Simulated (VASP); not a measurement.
Set up this calculation in VASP 6.6.1, as the native input.

* Task: single point
* Functional: PBE
* Potentials or basis: VASP PAW PBE potentials, release 64 (Ta_pv, W_sv, N)
* Cutoff: 600 eV
* k mesh: 5 × 5 × 1
* Occupations: gaussian, width 0.15 eV
* Spin: no spin polarisation
* Dipole correction: no
* Further INCAR settings: ALGO = Normal; EDIFF = 1e-06; NBANDS = 38

The structure of TaW2N4 lies in POSCAR:

```
TaW2N4
1.0
    2.9359113223      0.0000000029      0.0000000000
   -1.4679556636      2.5425737869      0.0000000000
    0.0000000000      0.0000000000     11.3456515251
Ta W N
1 2 4
Direct
    0.3333333333      0.6666666667      0.5185134691
    0.3333333333      0.6666666667      0.7813596631
    0.0000000000      0.0000000000      0.2289029124
    0.3333333333      0.6666666667      0.3430604359
    0.0000000000      0.0000000000      0.6526793398
    0.0000000000      0.0000000000      0.8774565753
    0.3333333333      0.6666666667      0.1320266243
```

The cell was generated, and may not be a known phase.

These files were run (other wordings do the same):

INCAR

```
SYSTEM = TaW2N4
PREC     = Accurate       ! precision mode
ENCUT    = 600            ! plane-wave cutoff, eV
EDIFF    = 1E-6           ! SCF threshold, eV
ISMEAR   = 0              ! smearing method
SIGMA    = 0.15           ! smearing width, eV
LREAL    = .FALSE.        ! projectors in reciprocal space
LASPH    = .TRUE.         ! aspherical terms in the spheres
NELM     = 120            ! most SCF steps
ALGO     = Normal         ! electronic algorithm
ISIF     = 2              ! what is computed and relaxed
LWAVE    = .FALSE.        ! write WAVECAR
LCHARG   = .TRUE.         ! write CHGCAR
GGA      = PE             ! functional
LELF     = .TRUE.         ! ELF
LVHAR    = .TRUE.       
NBANDS   = 38             ! bands
GGA_COMPAT= .FALSE.
```

KPOINTS

```
Automatic mesh
0
G
  5 5 1
  0 0 0
```

Potentials or basis: VASP PAW PBE potentials, release 64 (Ta_pv, W_sv, N).

Command:

```sh
$ cat potpaw_PBE.64/Ta_pv/POTCAR potpaw_PBE.64/W_sv/POTCAR potpaw_PBE.64/N/POTCAR > POTCAR
$ mpirun -np 1 vasp_std > vasp.out
```

Results of the run:

* Pressure: 1.1 GPa
* Largest force: 0.158 eV/Å
* Band gap on the k mesh: zero (an odd number of electrons rules out a gap without spin polarisation)

Caveat: the k points lie up to 0.55 Å⁻¹ apart, too coarse for converged energies and pressures of a metal; spin-orbit coupling is left out, which moves the levels of the heavy elements; an odd number of electrons without spin polarisation forces a metal; a magnetic or distorted state may lie lower.

Run time: 46 s on 1 thread of Intel Xeon 8481C, with other jobs on the host, peak memory 0.23 GiB.
